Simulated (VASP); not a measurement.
Here is a VASP 6.6.1 calculation.

The input INCAR:

```
PREC = Accurate ; ENCUT = 600
EDIFF = 1E-6 ; ISMEAR = 0
SIGMA = 0.05 ; LREAL = F
LASPH = T ; NELM = 120
ALGO = Normal ; ISIF = 2
LWAVE = F ; LCHARG = F
GGA = PS ; NBANDS = 31
GGA_COMPAT = F
```

File KPOINTS:

```
regular mesh
0
Gamma
  4 4 4
```

File POSCAR:

```
Zn3AsN
1.0
    4.0927280008      0.0000000000      0.0000000000
    0.0000000000      4.0927280008      0.0000000000
    0.0000000000      0.0000000000      4.0927280008
As N Zn
1 1 3
Direct
    0.0000000000      0.0000000000      0.0000000000
    0.5000000000      0.5000000000      0.5000000000
    0.5000000000      0.5000000000      0.0000000000
    0.5000000000      0.0000000000      0.5000000000
    0.0000000000      0.5000000000      0.5000000000
```

Potentials or basis: VASP PAW PBE potentials, release 64 (As, N, Zn).

The run is started by

```console
$ cat potpaw_PBE.64/As/POTCAR potpaw_PBE.64/N/POTCAR potpaw_PBE.64/Zn/POTCAR > POTCAR
$ mpirun -np 1 vasp_std > vasp.out
```

Task: What does it give for the band gap on the k mesh?

Result: 0.47 eV (least direct gap 0.77 eV).

Task: Estimate the pressure.

Result: 1.5 GPa.

Caveat: semilocal functionals underestimate gaps, and a narrow one can read as zero; the PAW data sets were made with another functional, which shifts forces and pressure a little. A k mesh can miss the band edges.

Cost: the PBEsol single point behind this (5 atoms in its input) took 36 s on one MPI rank of Intel Xeon (Emerald Rapids). The host was shared with other jobs.
